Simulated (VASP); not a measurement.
The system is TePdS, a slab with vacuum.

```
CELL_PARAMETERS angstrom
3.98857 0.00000 0.00000
-1.99428 3.45420 0.00000
0.00000 0.00000 30.65531
ATOMIC_POSITIONS crystal
Pd 0.33333 0.66667 0.29433
S 0.66667 0.33333 0.33315
Te 0.66667 0.33333 0.25328
```

Base run:

```yaml
Program: VASP 6.6.1
Functional: r2SCAN
Potentials_or_basis: VASP PAW PBE potentials, release 64 (Pd, S, Te)
Cutoff: 520 eV
k_mesh: 6 × 6 × 1
Occupations: gaussian, width 0.01 eV
Spin: no spin polarisation
```

Its results: band gap on the k mesh 0.13 eV (least direct gap 0.70 eV); largest force 0.009 eV/Å.

Task: The run is repeated on the same cell with these changes: functional from r2SCAN to PBE. What comes out?

Result: Band gap on the k mesh 0.20 eV (least direct gap 0.79 eV); largest force 0.313 eV/Å.

Caveats: spin-orbit coupling is left out, which moves the levels of the heavy elements; the PAW data sets were made with another functional, which shifts forces and pressure a little (at least some runs).

A k mesh can miss the band edges.

Wall times with 3 atoms in the input: PBE single point, 8.3 min; r2SCAN single point, 27 min. They ran on one MPI rank of Intel Xeon 8259CL. Launch command: `mpirun -np 1 vasp_std > vasp.out`. The times give a sense of scale, and aren't a controlled comparison. The hosts were shared with other jobs, which can slow a run.
